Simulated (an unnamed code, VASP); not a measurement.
SiC: VASP beside the unnamed code

Contents of POSCAR:

```
SiC
1.0
    3.0784702618      0.0000000029      0.0000000000
   -1.5392351334      2.6660334501      0.0000000000
    0.0000000000      0.0000000000     15.1069150256
Si C
6 6
Direct
    0.3333333333      0.6666666667      0.8329860580
    0.6666666667      0.3333333333      0.3329860580
    0.6666666667      0.3333333333      0.6665012734
    0.3333333333      0.6666666667      0.1665012734
    0.0000000000      0.0000000000      0.4997218362
    0.0000000000      0.0000000000      0.9997218362
    0.0000000000      0.0000000000      0.8743670384
    0.0000000000      0.0000000000      0.3743670384
    0.3333333333      0.6666666667      0.7079969905
    0.6666666667      0.3333333333      0.2079969905
    0.6666666667      0.3333333333      0.5415278036
    0.3333333333      0.6666666667      0.0415278036
```

The input INCAR.step1:

```
SYSTEM = SiC
PREC = Accurate ; ENCUT = 660
ISMEAR = 0 ; SIGMA = 0.02
LREAL = .False. ; LASPH = .True.
NELM = 120 ; NBANDS = 36
GGA = PE ; ALGO = Normal
EDIFF = 1E-5 ; LWAVE = .True.
LCHARG = .False. ; GGA_COMPAT = .False.
```

INCAR.step2

```
SYSTEM = SiC
PREC = Accurate ; ENCUT = 660
EDIFF = 1E-6 ; ISMEAR = 0
SIGMA = 0.02 ; LREAL = .False.
LASPH = .True. ; NELM = 120
ALGO = Normal ; ISIF = 2
LWAVE = .False. ; LCHARG = .False.
METAGGA = R2SCAN ; LMIXTAU = .True.
NBANDS = 36 ; ISTART = 1
GGA_COMPAT = .False.
```

Contents of KPOINTS:

```
regular mesh
0
Gamma
  12 12 2
  0 0 0
```

Input for the unnamed code:

```yaml
crystal:
  lattice:
    - [3.0784702618, 2.9e-09, 0.0]
    - [-1.5392351334, 2.6660334501, 0.0]
    - [0.0, 0.0, 15.1069150256]
  atoms:
    - { symbol: Si, position: [0.3333333333, 0.6666666667, 0.832986058] }
    - { symbol: Si, position: [0.6666666667, 0.3333333333, 0.332986058] }
    - { symbol: Si, position: [0.6666666667, 0.3333333333, 0.6665012734] }
    - { symbol: Si, position: [0.3333333333, 0.6666666667, 0.1665012734] }
    - { symbol: Si, position: [0.0, 0.0, 0.4997218362] }
    - { symbol: Si, position: [0.0, 0.0, 0.9997218362] }
    - { symbol: C, position: [0.0, 0.0, 0.8743670384] }
    - { symbol: C, position: [0.0, 0.0, 0.3743670384] }
    - { symbol: C, position: [0.3333333333, 0.6666666667, 0.7079969905] }
    - { symbol: C, position: [0.6666666667, 0.3333333333, 0.2079969905] }
    - { symbol: C, position: [0.6666666667, 0.3333333333, 0.5415278036] }
    - { symbol: C, position: [0.3333333333, 0.6666666667, 0.0415278036] }
basis:
  ecutwfc: 500
kpoints:
  mp_grid: { grid: [12, 12, 2] }
  band_path:
    path:
      - [[0.0, 0.0, 0.0], [0.5, 0.0, 0.0], [0.33333333, 0.33333333, 0.0], [0.0, 0.0, 0.0], [0.0, 0.0, 0.5], [0.5, 0.0, 0.5], [0.33333333, 0.33333333, 0.5], [0.0, 0.0, 0.5]]
      - [[0.5, 0.0, 0.5], [0.5, 0.0, 0.0]]
      - [[0.33333333, 0.33333333, 0.5], [0.33333333, 0.33333333, 0.0]]
    npoints: 6
hamiltonian:
  xc: r2scan
scf:
  occupations: { method: gaussian, width: 0.02 }
  n_extra_bands: 12
output:
  forces: true
  stress: true
  eigenvalues: true
  write_density: true
  write_potential: true
  elf: true
  volumetric_format: npy
```

Alike in both runs: task single point; functional r2SCAN; k mesh 12 × 12 × 2; occupations gaussian, width 0.02 eV; no spin polarisation.

|  | VASP | unnamed code |
| --- | --- | --- |
| version | VASP 6.6.1 | unnamed code |
| potentials or method | VASP PAW PBE potentials, release 64 (Si, C) | scalar-relativistic, plane waves, PAW |
| plane-wave cutoff (eV) | 660 | 500 |
| valence electrons in the cell | 48 | 48 |

|  | VASP | unnamed code | unnamed code less VASP |
| --- | --- | --- | --- |
| gap on the k mesh at the Fermi level (eV) | 2.40 | 2.39 | -0.012 |
| least direct gap on the mesh (eV) | 3.56 | 3.54 | -0.014 |
| pressure (GPa) | -0.4 | 0.0 | +0.41 |

VASP's potentials were made for PBE, not for r2SCAN.

Run times:

- unnamed code: 6.3 s of wall time on 4 threads of an Intel Xeon 6975P-C (Granite Rapids), started by `dft run input.yaml --threads 4 --pin off --max-ram 10240MiB --backend cpu --events-out ev --progress --plain --runs-dir out`.

Each time is that of a single run on a host shared with other jobs, which can slow it. A run may also have computed things that aren't shown. The unnamed code was a development build.
